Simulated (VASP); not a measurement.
# HgS (Metacinnabar) (F-43m) in VASP: vibrations by perturbation theory with PBEsol

Aim: the vibrations by perturbation theory of HgS (Metacinnabar) with PBEsol.

Program: VASP 6.6.1. These are calculated values, not measurements. Logs are shortened: lines on timing, memory, paths and dates and some standing lists are left out, and cuts for length are marked.

### 1 The cell of the first run

It takes space group F-43m (No. 216, cubic). The conventional cell has a = 5.852 Å, b = 5.852 Å, c = 5.852 Å, α = 90.00°, β = 90.00°, γ = 90.00°. Within 3.3 Å of Hg (site symmetry -43m) lie 4 S at 2.53 Å. Within 3.3 Å of S (site symmetry -43m) lie 4 Hg at 2.53 Å.

### 2 Vibrations by perturbation theory, PBEsol

The input, INCAR:

```
SYSTEM = HgS
ALGO = Normal
EDIFF = 1E-8
ENCUT = 500
GGA = PS
GGA_COMPAT = .False.
IBRION = 8
ISIF = 2
ISMEAR = -1
LASPH = .True.
LCHARG = .False.
LREAL = .False.
LWAVE = .False.
NELM = 120
NSW = 1
PREC = Accurate
SIGMA = 0.05
```

The input, KPOINTS:

```
k-points
0
Gamma
  6 6 6
  0 0 0
```

The input, POSCAR:

```
HgS
1.0
    0.0000000000      2.9258500000      2.9258500000
    2.9258500000      0.0000000000      2.9258500000
    2.9258500000      2.9258500000      0.0000000000
Hg S
1 1
Direct
    0.0000000000      0.0000000000      0.0000000000
    0.7500000000      0.7500000000      0.7500000000
```

Potentials or basis: VASP PAW PBE potentials, release 64 (Hg, S).

The run is started by

```bash
cat potpaw_PBE.64/Hg/POTCAR potpaw_PBE.64/S/POTCAR > POTCAR
mpirun -np 1 vasp_std > vasp.out
```

OUTCAR:

```text
SYSTEM = HgS
   EDIFF = 1E-8
   ENCUT = 500
   GGA = PS
   IBRION = 8
   ISIF = 2
   ISMEAR = -1
   LASPH = .True.
   LREAL = .False.
   NELM = 120
   NSW = 1
   PREC = Accurate

 ion  position               nearest neighbor table
   1  0.000  0.000  0.000-   2 2.53   2 2.53   2 2.53   2 2.53
   2  0.750  0.750  0.750-   1 2.53   1 2.53   1 2.53   1 2.53

  LATTYP: Found a face centered cubic cell.
 ALAT       =     5.8517000000

  Lattice vectors:

 A1 = (   0.0000000000,   2.9258500000,   2.9258500000)
 A2 = (   2.9258500000,   0.0000000000,   2.9258500000)
 A3 = (   2.9258500000,   2.9258500000,   0.0000000000)

Analysis of symmetry for initial positions (statically):
=====================================================================
 Subroutine PRICEL returns:
 Original cell was already a primitive cell.

 Routine SETGRP: Setting up the symmetry group for a
 face centered cubic supercell.

 Subroutine GETGRP returns: Found 24 space group operations
 (whereof 24 operations were pure point group operations)
 out of a pool of 48 trial point group operations.

The static configuration has the point symmetry T_d .

Analysis of symmetry for dynamics (positions and initial velocities):
=====================================================================
 Subroutine PRICEL returns:
 Original cell was already a primitive cell.

 Routine SETGRP: Setting up the symmetry group for a
 face centered cubic supercell.

 Subroutine GETGRP returns: Found 24 space group operations
 (whereof 24 operations were pure point group operations)
 out of a pool of 48 trial point group operations.

The dynamic configuration has the point symmetry T_d .

 Subroutine INISYM returns: Found 24 space group operations
 (whereof 24 operations are pure point group operations),
 and found     1 'primitive' translations

[... 405 lines left out ...]
  external PRESSURE =      12.0041216 kB  Pullay stress =       0.0000000 kB

 VOLUME and BASIS-vectors are now :
 -----------------------------------------------------------------------------
  energy-cutoff  :      500.00
  volume of cell :       50.09
      direct lattice vectors                 reciprocal lattice vectors
     0.000000000  2.925850000  2.925850000    -0.170890510  0.170890510  0.170890510
     2.925850000  0.000000000  2.925850000     0.170890510 -0.170890510  0.170890510
     2.925850000  2.925850000  0.000000000     0.170890510  0.170890510 -0.170890510

 POSITION                                       TOTAL-FORCE (eV/Angst)
 -----------------------------------------------------------------------------------
      0.00000      0.00000      0.00000         0.000000      0.000000      0.000000
      4.38877      4.38877      4.38877        -0.000000     -0.000000     -0.000000
 -----------------------------------------------------------------------------------
    total drift:                               -0.000000     -0.000000     -0.000000

  FREE ENERGIE OF THE ION-ELECTRON SYSTEM (eV)
  ---------------------------------------------------
  free  energy   TOTEN  =        -5.2691255337 eV

  energy  without entropy=       -5.2681206893  energy(sigma->0) =       -5.26862311

[... ionic steps 2 to 3 ...]

--------------------------------------- Ionic step        4  -------------------------------------------

------------------------ aborting loop because EDIFF is reached ----------------------------------------

[... ionic steps 5 to 6 ...]

--------------------------------------- Ionic step        7  -------------------------------------------

 Free energy of the ion-electron system (eV)
  ---------------------------------------------------
  ---------------------------------------------------
  free energy    TOTEN  =        -0.10554571 eV

  energy without entropy =       -0.10554571

------------------------ aborting loop because EDIFF is reached ----------------------------------------

 INTERNAL STRAIN TENSOR  FOR ION    2  DIRECTION 1   (eV/Angst):
 -----------------------------------------------------------------------------
    -0.00989  0.00000  0.00000
     0.00000  0.02008  5.33363
     0.00000  5.33363  0.02008

 INTERNAL STRAIN TENSOR FOR ION    2 for displacements in x,y,z  (eV/Angst):
          X           Y           Z          XY          YZ          ZX
  --------------------------------------------------------------------------------
  x     0.00000     0.00000     0.00000     0.00000     5.33363     0.00000
  y    -0.00000     0.00000    -0.00000     0.00000     0.00000     5.33363
  z     0.00000     0.00000     0.00000     5.33363     0.00000     0.00000

 SECOND DERIVATIVES (NOT SYMMETRIZED)
 ------------------------------------
               1X          1Y          1Z          2X          2Y          2Z
  1X    -3.286281    0.000000    0.000000    3.286281    0.000000    0.000000
  1Y     0.000000   -3.286281    0.000000    0.000000    3.286281    0.000000
  1Z     0.000000    0.000000   -3.286281    0.000000    0.000000    3.286281
  2X     3.286000    0.000000    0.000000   -3.286000    0.000000    0.000000
  2Y     0.000000    3.286000    0.000000    0.000000   -3.286000    0.000000
  2Z     0.000000    0.000000    3.286000    0.000000    0.000000   -3.286000

 Eigenvectors and eigenvalues of the dynamical matrix
 ----------------------------------------------------

   1 f  =    5.389732 THz    33.864683 2PiTHz  179.782099 cm-1    22.290129 meV
             X         Y         Z           dx          dy          dz
      0.000000  0.000000  0.000000    -0.345077    0.136958   -0.000000
      4.388775  4.388775  4.388775     0.863039   -0.342533   -0.000000
[... 21 lines left out ...]
   6 f/i=    0.000079 THz     0.000499 2PiTHz    0.002647 cm-1     0.000328 meV
             X         Y         Z           dx          dy          dz
      0.000000  0.000000  0.000000     0.009611    0.080022   -0.925023
      4.388775  4.388775  4.388775     0.003843    0.031996   -0.369861

--------------------------------------------------------------------------------------------------------

 ELASTIC MODULI CONTR FROM IONIC RELAXATION (kBar)
 Direction    XX          YY          ZZ          XY          YZ          ZX
 --------------------------------------------------------------------------------
 XX          -0.0000     -0.0000     -0.0000     -0.0000      0.0000      0.0000
 YY          -0.0000     -0.0000     -0.0000     -0.0000     -0.0000     -0.0000
 ZZ          -0.0000     -0.0000     -0.0000      0.0000     -0.0000      0.0000
 XY          -0.0000     -0.0000      0.0000   -285.3373     -0.0000      0.0000
 YZ           0.0000     -0.0000     -0.0000     -0.0000   -285.3373     -0.0000
 ZX           0.0000     -0.0000      0.0000      0.0000     -0.0000   -285.3373
 --------------------------------------------------------------------------------
```

OSZICAR:

```text
N       E                     dE             d eps       ncg     rms          rms(c)
DAV:   1     0.108545781912E+03    0.10855E+03   -0.86839E+03   424   0.121E+03
DAV:   2    -0.109236037289E+01   -0.10964E+03   -0.10345E+03   471   0.280E+02
DAV:   3    -0.564960799352E+01   -0.45572E+01   -0.45351E+01   516   0.589E+01
DAV:   4    -0.568408323369E+01   -0.34475E-01   -0.34470E-01   461   0.543E+00
DAV:   5    -0.568457957011E+01   -0.49634E-03   -0.49633E-03   501   0.640E-01    0.105E+01
[... 44 lines left out ...]
RMM:   9    -0.105545557987E+00    0.35436E-06   -0.62718E-09  1845   0.147E-04    0.199E-05
RMM:  10    -0.105545740557E+00   -0.18257E-06   -0.78192E-09  2011   0.281E-05    0.105E-05
RMM:  11    -0.105545726844E+00    0.13713E-07   -0.83360E-10  1899   0.149E-05    0.415E-06
RMM:  12    -0.105545707663E+00    0.19181E-07   -0.59327E-09  1753   0.439E-06    0.589E-07
RMM:  13    -0.105545708081E+00   -0.41764E-09   -0.12960E-08   933   0.118E-06    0.207E-07
 Linear response finished
```

It took 71 s on 1 thread of Intel Xeon Platinum 8488C (Sapphire Rapids), shared host; peak memory 0.22 GiB.

Results:

| Quantity | Value |
| --- | --- |
| Highest phonon frequency at Γ, LO-TO splitting left out | 180 cm⁻¹ |

Phonon frequencies in cm⁻¹ (negative: imaginary):
```tsv
q point	frequencies
(0.000, 0.000, 0.000)	0 0 0 180 180 180
```

Caveat: the cell wasn't relaxed at this level first, which shifts response properties; the PAW data sets were made with another functional, which shifts forces and pressure a little; spin-orbit coupling is left out, which moves the levels of the heavy elements.
